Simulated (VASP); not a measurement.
# Ba3CdN (Pm-3m) in VASP: single point with PBE

Aim: the single point of Ba3CdN with PBE.

Everything below comes from runs of VASP 6.6.1. Logs are shortened: lines on timing, memory, paths and dates and some standing lists are left out, and cuts for length are marked.

**1. The cell of the first run**

Symmetry: Pm-3m, No. 221, cubic system. Conventional cell: a = 5.158 Å, b = 5.158 Å, c = 5.158 Å, α = 90.00°, β = 90.00°, γ = 90.00°. Cd (site symmetry m-3m) has 12 Ba at 3.65 Å and 8 N at 4.47 Å within 4.8 Å. Ba (site symmetry 4/mmm) has 2 N at 2.58 Å within 3.4 Å. N (site symmetry m-3m) has 6 Ba at 2.58 Å within 3.4 Å.

**2. Single point, PBE**

The input, INCAR:

```
SYSTEM = Ba3CdN
PREC = Accurate
ENCUT = 600
EDIFF = 1E-6
ISMEAR = -1
SIGMA = 0.1
LREAL = .FALSE.
LASPH = .TRUE.
NELM = 120
ALGO = Normal
ISIF = 2
LWAVE = .FALSE.
LCHARG = .FALSE.
GGA = PE
NBANDS = 32
GGA_COMPAT = .FALSE.
```

The input, KPOINTS:

```
Automatic mesh
0
G
  4 4 4
  0 0 0
```

The input, POSCAR:

```
Ba3CdN
1.0
    5.1577390000      0.0000000000      0.0000000000
    0.0000000000      5.1577390000      0.0000000000
    0.0000000000      0.0000000000      5.1577390000
Cd Ba N
1 3 1
Direct
    0.0000000000      0.0000000000      0.0000000000
    0.0000000000      0.5000000000      0.5000000000
    0.5000000000      0.0000000000      0.5000000000
    0.5000000000      0.5000000000      0.0000000000
    0.5000000000      0.5000000000      0.5000000000
```

Potentials or basis: VASP PAW PBE potentials, release 64 (Cd, Ba_sv, N).

Command:

```console
$ cat potpaw_PBE.64/Cd/POTCAR potpaw_PBE.64/Ba_sv/POTCAR potpaw_PBE.64/N/POTCAR > POTCAR
$ mpirun -np 1 vasp_std > vasp.out
```

OUTCAR:

```text
SYSTEM = Ba3CdN
   PREC = Accurate
   ENCUT = 600
   EDIFF = 1E-6
   ISMEAR = -1
   LREAL = .FALSE.
   LASPH = .TRUE.
   NELM = 120
   ISIF = 2
   GGA = PE

 ion  position               nearest neighbor table
   1  0.000  0.000  0.000-   2 3.65   3 3.65   4 3.65   2 3.65   3 3.65   2 3.65   4 3.65   2 3.65
                             3 3.65   4 3.65   3 3.65   4 3.65
   2  0.000  0.500  0.500-   5 2.58   5 2.58   4 3.65   1 3.65   1 3.65   4 3.65   1 3.65   3 3.65
                             1 3.65   3 3.65   4 3.65   3 3.65   4 3.65   3 3.65
   3  0.500  0.000  0.500-   5 2.58   5 2.58   4 3.65   1 3.65   1 3.65   4 3.65   2 3.65   4 3.65
                             2 3.65   4 3.65   1 3.65   2 3.65   1 3.65   2 3.65
   4  0.500  0.500  0.000-   5 2.58   5 2.58   3 3.65   1 3.65   2 3.65   3 3.65   2 3.65   1 3.65
                             3 3.65   3 3.65   1 3.65   2 3.65   2 3.65   1 3.65
   5  0.500  0.500  0.500-   2 2.58   3 2.58   4 2.58   4 2.58   3 2.58   2 2.58

  LATTYP: Found a simple cubic cell.
 ALAT       =     5.1577390000

  Lattice vectors:

 A1 = (   5.1577390000,   0.0000000000,   0.0000000000)
 A2 = (   0.0000000000,   5.1577390000,   0.0000000000)
 A3 = (   0.0000000000,   0.0000000000,   5.1577390000)

Analysis of symmetry for initial positions (statically):
=====================================================================
 Subroutine PRICEL returns:
 Original cell was already a primitive cell.

 Routine SETGRP: Setting up the symmetry group for a
 simple cubic supercell.

 Subroutine GETGRP returns: Found 48 space group operations
 (whereof 48 operations were pure point group operations)
 out of a pool of 48 trial point group operations.

The static configuration has the point symmetry O_h .

Analysis of symmetry for dynamics (positions and initial velocities):
=====================================================================
 Subroutine PRICEL returns:
 Original cell was already a primitive cell.

 Routine SETGRP: Setting up the symmetry group for a
 simple cubic supercell.

 Subroutine GETGRP returns: Found 48 space group operations
 (whereof 48 operations were pure point group operations)
 out of a pool of 48 trial point group operations.

The dynamic configuration has the point symmetry O_h .

 Subroutine INISYM returns: Found 48 space group operations
 (whereof 48 operations are pure point group operations),
 and found     1 'primitive' translations

----------------------------------------------------------------------------------------

                                     Primitive cell

  volume of cell :     137.2076

  direct lattice vectors                    reciprocal lattice vectors
     5.157739000  0.000000000  0.000000000     0.193883405  0.000000000  0.000000000
     0.000000000  5.157739000  0.000000000     0.000000000  0.193883405  0.000000000
     0.000000000  0.000000000  5.157739000     0.000000000  0.000000000  0.193883405

  length of vectors
     5.157739000  5.157739000  5.157739000     0.193883405  0.193883405  0.193883405

  position of ions in fractional coordinates (direct lattice)
     0.000000000  0.000000000  0.000000000
     0.000000000  0.500000000  0.500000000
     0.500000000  0.000000000  0.500000000
     0.500000000  0.500000000  0.000000000
     0.500000000  0.500000000  0.500000000

  ion indices of the primitive-cell ions
   primitive index   ion index
                 1           1
                 2           2
                 3           3
                 4           4
                 5           5

----------------------------------------------------------------------------------------

 KPOINTS: Automatic mesh

Automatic generation of k-mesh.
 Grid dimensions read from file:
 generate k-points for:    4    4    4

 Generating k-lattice:

  Cartesian coordinates                     Fractional coordinates (reciprocal lattice)
     0.048470851  0.000000000  0.000000000     0.250000000  0.000000000  0.000000000
     0.000000000  0.048470851  0.000000000     0.000000000  0.250000000  0.000000000
     0.000000000  0.000000000  0.048470851     0.000000000  0.000000000  0.250000000

  Length of vectors
     0.048470851  0.048470851  0.048470851

  Shift w.r.t. Gamma in fractional coordinates (k-lattice)
     0.000000000  0.000000000  0.000000000

 Subroutine IBZKPT returns following result:
 ===========================================

 Found     10 irreducible k-points:

 Following reciprocal coordinates:
            Coordinates               Weight
  0.000000  0.000000  0.000000      1.000000
  0.250000  0.000000  0.000000      6.000000
  0.500000  0.000000  0.000000      3.000000
  0.250000  0.250000  0.000000     12.000000
  0.500000  0.250000  0.000000     12.000000
  0.500000  0.500000  0.000000      3.000000
  0.250000  0.250000  0.250000      8.000000
  0.500000  0.250000  0.250000     12.000000
  0.500000  0.500000  0.250000      6.000000
  0.500000  0.500000  0.500000      1.000000
   k-points           NKPTS =     10   k-points in BZ     NKDIM =     10   number of bands    NBANDS=     32
   number of dos      NEDOS =    301   number of ions     NIONS =      5
   total plane-waves  NPLWV =  74088
   dimension x,y,z NGX =    42 NGY =   42 NGZ =   42
   dimension x,y,z NGXF=    84 NGYF=   84 NGZF=   84
   ions per type =               1   3   1
   NGX,Y,Z   is equivalent  to a cutoff of  13.54, 13.54, 13.54 a.u.
   NGXF,Y,Z  is equivalent  to a cutoff of  27.08, 27.08, 27.08 a.u.
 SYSTEM =  Ba3CdN
   PREC   = accura    normal or accurate (medium, high low for compatibility)
   ISTART =      0    job   : 0-new  1-cont  2-samecut
   ICHARG =      2    charge: 1-file 2-atom 10-const
   ISPIN  =      1    spin polarized calculation?
   LNONCOLLINEAR =      F non collinear calculations
   LSORBIT =      F    spin-orbit coupling
   LASPH  =      T    aspherical Exc in radial PAW
   ENCUT  =  600.0 eV  44.10 Ry    6.64 a.u.  10.30 10.30 10.30*2*pi/ulx,y,z
   NELM   =    120;   NELMIN=  2; NELMDL= -5     # of ELM steps
   EDIFF  = 0.1E-05   stopping-criterion for ELM
   LREAL  =      F    real-space projection
   EDIFFG = 0.1E-04   stopping-criterion for IOM
   NSW    =      0    number of steps for IOM
   IBRION =     -1    ionic relax: 0-MD 1-quasi-New 2-CG
   NFREE  =      0    steps in history (QN), initial steepest desc. (CG)
   ISIF   =      2    stress and relaxation
   ISYM   =      2    0-nonsym 1-usesym 2-fastsym
   POTIM  = 0.5000    time-step for ionic-motion
   TEBEG  =    0.0;   TEEND  =   0.0 temperature during run
   PSTRESS=    0.0 pullay stress
   NELECT =      47.0000    total number of electrons
   NUPDOWN=      -1.0000    fix difference up-down
   EMIN   =  10.00;   EMAX   =-10.00  energy-range for DOS
   EFERMI =   0.00;   METHOD = LEGACY
   ISMEAR =    -1;   SIGMA  =   0.10  broadening in eV -4-tet -1-fermi 0-gaus
   EFERMI_NEDOS =   21; number of points for ismear=-14 and -15
   IALGO  =     38    algorithm
   IMIX   =      4    mixing-type and parameters
     AMIX     =   0.40;   BMIX     =  1.00
     AMIX_MAG =   1.60;   BMIX_MAG =  1.00
  volume/ion in A,a.u.               =      27.44       185.18
  Fermi-wavevector in a.u.,A,eV,Ry     =   1.145464  2.164613 17.852036  1.312088
  Thomas-Fermi vector in A             =   2.282152
   LORBIT       =      0    0 simple, 1 ext, 2 COOP (PROOUT), +10 PAW based schemes
   GGA     = PE    functional components
   LHFCALC =     F    Hartree Fock is set to
   AEXX    =    0.0000 exact exchange contribution
   IVDW    =     0    specifies the selected vdW correction
   LEPSILON=     F    determine dielectric tensor
   LRPA    =     F    only Hartree local field effects (RPA)
 non-spin polarized calculation
  energy-cutoff  :      600.00
  volume of cell :      137.21
 maximum number of plane-waves:      4632
 NGX is ok and might be reduce to    42

 number of electron      47.0000004 magnetization

 Free energy of the ion-electron system (eV)
  ---------------------------------------------------
  ext. energy  EPLUGINS =         0.00000000
  ---------------------------------------------------
  free energy    TOTEN  =       -14.77218332 eV

  energy without entropy =      -14.61870365  energy(sigma->0) =      -14.69544349

 E-fermi :   3.5311     XC(G=0):  -9.7100

 val. band max:        3.5190848355   @ k =   0.0000   0.0000   0.0000
 cond. band min:       3.5433530700   @ k =   0.5000   0.2500   0.0000
 fundamental gap:      0.0242682345
 Fermi energy:         3.5311027446

 k-point     1 :       0.0000    0.0000    0.0000
  band No.  band energies     occupation
      1     -24.3269      2.00000
      2     -23.8415      2.00000
      3     -23.8415      2.00000
      4     -10.3923      2.00000
      5     -10.3923      2.00000
      6     -10.3923      2.00000
[... 24 lines left out ...]
     31       7.9162      0.00000
     32       7.9162      0.00000

 k-point     2 :       0.2500    0.0000    0.0000
  band No.  band energies     occupation
      1     -24.2668      2.00000
      2     -23.9035      2.00000
      3     -23.8401      2.00000
      4     -10.6583      2.00000
      5     -10.2712      2.00000
      6     -10.2712      2.00000
[... 24 lines left out ...]
     31       7.1633      0.00000
     32       9.0607      0.00000

 k-point     3 :       0.5000    0.0000    0.0000
  band No.  band energies     occupation
      1     -24.1702      2.00000
      2     -24.0020      2.00000
      3     -23.8388      2.00000
      4     -10.8729      2.00000
      5     -10.0998      2.00000
      6     -10.0998      2.00000
[... 24 lines left out ...]
     31       7.7725      0.00000
     32       7.7776      0.00000

 k-point     4 :       0.2500    0.2500    0.0000
  band No.  band energies     occupation
      1     -24.2123      2.00000
      2     -23.9209      2.00000
      3     -23.8753      2.00000
      4     -11.1691      2.00000
      5     -10.1402      2.00000
      6      -9.8992      2.00000
[... 24 lines left out ...]
     31       8.3767      0.00000
     32       8.4617      0.00000

 k-point     5 :       0.5000    0.2500    0.0000
  band No.  band energies     occupation
      1     -24.1207      2.00000
      2     -24.0000      2.00000
      3     -23.8860      2.00000
      4     -11.4456      2.00000
      5     -10.0917      2.00000
      6      -9.9406      2.00000
[... 24 lines left out ...]
     31       7.7648      0.00000
     32       8.2752      0.00000

 k-point     6 :       0.5000    0.5000    0.0000
  band No.  band energies     occupation
      1     -24.0066      2.00000
      2     -23.9979      2.00000
      3     -23.9979      2.00000
      4     -11.7689      2.00000
      5     -10.2932      2.00000
      6      -9.5621      2.00000
[... 24 lines left out ...]
     31       7.3730      0.00000
     32       7.5089      0.00000

 k-point     7 :       0.2500    0.2500    0.2500
  band No.  band energies     occupation
      1     -24.1654      2.00000
      2     -23.9193      2.00000
      3     -23.9193      2.00000
      4     -11.6069      2.00000
      5      -9.9598      2.00000
      6      -9.9320      2.00000
[... 24 lines left out ...]
     31       7.7487      0.00000
     32       8.1525      0.00000

 k-point     8 :       0.5000    0.2500    0.2500
  band No.  band energies     occupation
      1     -24.0839      2.00000
      2     -23.9980      2.00000
      3     -23.9177      2.00000
      4     -11.8884      2.00000
      5     -10.1133      2.00000
      6     -10.0051      2.00000
[... 24 lines left out ...]
     31       7.7277      0.00000
     32       8.5241      0.00000

 k-point     9 :       0.5000    0.5000    0.2500
  band No.  band energies     occupation
      1     -24.0004      2.00000
      2     -23.9961      2.00000
      3     -23.9961      2.00000
      4     -12.1883      2.00000
      5     -10.2722      2.00000
      6     -10.0419      2.00000
[... 24 lines left out ...]
     31       6.6197      0.00000
     32       8.0457      0.00000

 k-point    10 :       0.5000    0.5000    0.5000
  band No.  band energies     occupation
      1     -23.9943      2.00000
      2     -23.9943      2.00000
      3     -23.9943      2.00000
      4     -12.4896      2.00000
      5     -10.2510      2.00000
      6     -10.2510      2.00000
[... 24 lines left out ...]
     31       6.1568      0.00000
     32       8.7307      0.00000

------------------------ aborting loop because EDIFF is reached ----------------------------------------

  FORCE on cell =-STRESS in cart. coord.  units (eV):
  Direction    XX          YY          ZZ          XY          YZ          ZX
  --------------------------------------------------------------------------------------
  -------------------------------------------------------------------------------------
  Total       11.5131064     11.5131064     11.5131064     -0.0000000      0.0000000     -0.0000000
  in kB      134.4389206    134.4389206    134.4389206     -0.0000000      0.0000000     -0.0000000
  external PRESSURE =     134.4389206 kB  Pullay stress =       0.0000000 kB

 VOLUME and BASIS-vectors are now :
 -----------------------------------------------------------------------------
  energy-cutoff  :      600.00
  volume of cell :      137.21
      direct lattice vectors                 reciprocal lattice vectors
     5.157739000  0.000000000  0.000000000     0.193883405  0.000000000  0.000000000
     0.000000000  5.157739000  0.000000000     0.000000000  0.193883405  0.000000000
     0.000000000  0.000000000  5.157739000     0.000000000  0.000000000  0.193883405

 POSITION                                       TOTAL-FORCE (eV/Angst)
 -----------------------------------------------------------------------------------
      0.00000      0.00000      0.00000         0.000000      0.000000      0.000000
      0.00000      2.57887      2.57887         0.000000      0.000000      0.000000
      2.57887      0.00000      2.57887         0.000000      0.000000      0.000000
      2.57887      2.57887      0.00000         0.000000      0.000000      0.000000
      2.57887      2.57887      2.57887         0.000000      0.000000      0.000000
 -----------------------------------------------------------------------------------
    total drift:                                0.000000     -0.000000      0.000000

  FREE ENERGIE OF THE ION-ELECTRON SYSTEM (eV)
  ---------------------------------------------------
  free  energy   TOTEN  =       -14.7721833237 eV

  energy  without entropy=      -14.6187036517  energy(sigma->0) =      -14.69544349
```

It used 81 s of CPU time on 1 thread of Intel(R) Xeon(R) Processor (Emerald Rapids), on a shared host.

What came out:

- Free energy: -14.7722 eV
- Pressure: 13.4 GPa
- Band gap on the k mesh: zero (an odd number of electrons rules out a gap without spin polarisation)

Caveat: the cell stands under pressure; spin-orbit coupling is left out, which moves the levels of the heavy elements.

The gap in the log of VASP goes by the Fermi energy; the results here count the filled bands.